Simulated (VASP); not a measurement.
Runs of VASP 6.6.1 on MgO. The structure is that of space group Fm-3m (No. 225), or close to it. The cells are those of the table. 

| task | level | potentials or basis | cell | cutoff (eV) | gap on the mesh (eV) | pressure (GPa) |
| --- | --- | --- | --- | --- | --- | --- |
| single point | r2SCAN | VASP PAW PBE potentials, release 64 (Mg, O) | a = 2.973 Å, angles 60.0°, 2 atoms | 660 | 5.66 | -1.4 |
| relaxation of the atoms | PBE | VASP PAW PBE potentials, release 64 (Mg, O) | atoms relaxed from a = 2.982 Å, angles 60.0°, 2 atoms | 520 | 4.69 | 3.4 |
| single point | PBEsol | VASP PAW PBE potentials, release 64 (Mg, O) | a = 2.980 Å, angles 60.0°, 2 atoms | 600 | (b) | -0.7 |
| relaxation of cell and atoms | PBEsol | VASP PAW PBE potentials, release 64 (Mg, O) | relaxed from a = 2.982 Å, angles 60.0°, 2 atoms | 600 | 4.67 | 0.0 |
| single point | LDA | VASP PAW LDA potentials, release 64 (Mg, O) | a = 2.941 Å, angles 60.0°, 2 atoms | 600 | (c) | (a) |

Alike in all rows: no spin polarisation; k mesh 10 × 10 × 10; smearing gaussian 0.01 eV.

Q: Fill in the values left out.

A: (a) -2.0; (b) 4.62; (c) 5.04.

Caveats: the PAW data sets were made with another functional, which shifts forces and pressure a little (at least some runs); the relaxation stopped at its first step, so nothing moved (at least some runs).

Wall times with 2 atoms in the input: PBE relaxation, 6.2 s; LDA single point, 7.8 s; PBEsol single point, 12 s; PBEsol cell relaxation, 12 s; r2SCAN single point, 2.2 min. They ran on one MPI rank of Intel Xeon (Emerald Rapids) or Intel Xeon 8481C. Launch command: `mpirun -np 1 vasp_std > vasp.out`. Each time covers all that its run computed. The hosts were shared, so the times are rough.
